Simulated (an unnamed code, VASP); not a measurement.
**One calculation of Pt2Rh, two programs**

```
CELL_PARAMETERS angstrom
5.16882 0.00000 0.00000
0.00000 5.16882 0.00000
0.00000 0.00000 3.61472
ATOMIC_POSITIONS crystal
Rh 0.00000 0.00000 0.00000
Rh 0.50000 0.50000 0.50000
Pt 0.30770 0.30770 0.00000
Pt 0.19230 0.80770 0.50000
Pt 0.69230 0.69230 0.00000
Pt 0.80770 0.19230 0.50000
```

Alike in both runs: task relaxation of cell and atoms; functional PBEsol; k mesh 4 × 4 × 5; no spin polarisation.

|  | VASP | unnamed code |
| --- | --- | --- |
| version | VASP 6.6.1 | unnamed code |
| potentials or method | VASP PAW PBE potentials, release 64 (Rh_pv, Pt), cutoff 600 eV | PAW plane waves |
| occupations | methfessel-paxton of order 1, width 0.05 eV | cold, width 0.05 eV |
| valence electrons in the cell | 70 | 106 |

VASP gave:

```
gap on the k mesh at the Fermi level, each at its own relaxed structure (eV) : none
relaxed volume (Å³/atom)                                                     : 19.61
relaxed cell length with the largest relative difference (Å)                 : 5.259
```

Question: Which values does the unnamed code return?

Answer: gap on the k mesh at the Fermi level, each at its own relaxed structure (eV): none; relaxed volume (Å³/atom): 14.51; relaxed cell length with the largest relative difference (Å): 4.741.

VASP's potentials were made for PBE, not for PBEsol. A gap of «none» marks a metal or a gap that the smearing closes. VASP's potentials hold 70 valence electrons a cell and the unnamed code's 106, so a difference there can come from the potentials and not from the codes. The unnamed code's warnings: relaxation start displaced.

Neither program's run includes spin-orbit coupling. Noted on VASP's run: the volume moved by over 15 %.
